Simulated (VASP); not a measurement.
Here is a VASP 6.6.1 calculation.

INCAR

```
PREC = Accurate ; ENCUT = 520
EDIFF = 1E-6 ; ISMEAR = 0
SIGMA = 0.1 ; LREAL = F
LASPH = T ; NELM = 60
ALGO = Normal ; ISIF = 2
LWAVE = F ; LCHARG = F
GGA = PE ; NBANDS = 41
```

The input KPOINTS:

```
regular mesh
0
Gamma
  6 6 2
```

Contents of POSCAR:

```
SrGe2Mo2
1.0
    4.3028008600      0.0000000000      0.0000000000
   -2.1514004300      3.7263348500      0.0000000000
    0.0000000000      0.0000000000      7.6422077400
Sr Ge Mo
1 2 2
Direct
    0.0000000000      0.0000000000      0.0000000000
    0.0000000000      0.0000000000      0.6197928600
    0.0000000000      0.0000000000      0.3802071400
    0.3333333300      0.6666666700      0.0000000000
    0.6666666700      0.3333333300      0.0000000000
```

Potentials or basis: VASP PAW PBE potentials, release 64 (Sr_sv, Ge_d, Mo_sv).

Launch:

```console
$ cat potpaw_PBE.64/Sr_sv/POTCAR potpaw_PBE.64/Ge_d/POTCAR potpaw_PBE.64/Mo_sv/POTCAR > POTCAR
$ mpirun -np 1 vasp_std > vasp.out
```

What does it give for the band gap on the k mesh?

Zero (bands 33 and 34 overlap by 1.10 eV).

Predict the pressure.

30.2 GPa.

Stress tensor (GPa, compression positive):
```
26.70  0.00  0.00
 0.00 26.70  0.00
 0.00  0.00 37.22
```

Caveat: the k points lie up to 0.41 Å⁻¹ apart, too coarse for converged energies and pressures of a metal; forces of over 1 eV/Å act on the atoms, so gaps and moduli don't describe the material at rest.

Time and hardware: the PBE single point behind this (5 atoms in its input) needed 49 s (wall time) on one MPI rank of Intel Xeon 6975P-C (Granite Rapids). The host was shared with other jobs.
